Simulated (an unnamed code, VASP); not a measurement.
**LuPd2O2 in VASP and in the unnamed code**

```
Lu Pd O
1.0
    -2.13942    2.13942    4.21461
     2.13942   -2.13942    4.21461
     2.13942    2.13942   -4.21461
Lu Pd O
1 2 2
Direct
  0.50000 0.50000 0.00000
  0.83844 0.83844 0.00000
  0.16156 0.16156 0.00000
  0.50000 0.00000 0.50000
  0.00000 0.50000 0.50000
```

Alike in both runs: functional PBE; k mesh 6 × 6 × 6; occupations gaussian, width 0.1 eV; no spin polarisation.

The unnamed code relaxed the structure, and its values are those at the end. VASP's run is a single point on that final structure, the one shown.

|  | VASP | unnamed code |
| --- | --- | --- |
| version | VASP 6.6.1 | unnamed code |
| potentials or method | VASP PAW PBE potentials, release 64 (Lu, Pd_sv_GW, O) | scalar-relativistic, plane waves, PAW |
| plane-wave cutoff (eV) | 700 | 420 |
| valence electrons in the cell | 73 | 73 |

```tsv
	VASP	unnamed code	unnamed code less VASP
gap on the k mesh at the Fermi level (eV)	none	none	-
pressure (GPa)	0.2	-0.2	-0.40
```

A gap of «none» marks a metal or a gap that the smearing closes.

Spin-orbit coupling is off throughout.

How long it took:

|  | VASP | unnamed code |
| --- | --- | --- |
| wall time | not given | 40 s |
| run on | 1 core | 1 thread |
| processor | Intel Xeon Platinum 8259CL (Skylake/Cascade Lake) | Arm Neoverse V2 |
| launch command | `mpirun -np 1 vasp_std > vasp.out` | `dft run input.yaml --threads 1 --pin off --max-ram 2560MiB --backend cpu --events-out ev --progress --plain --runs-dir out` |

Each run was timed once on a host shared with other jobs, which can slow it. The unnamed code's time covers its whole relaxation, of 5 steps. The unnamed code was a development build.
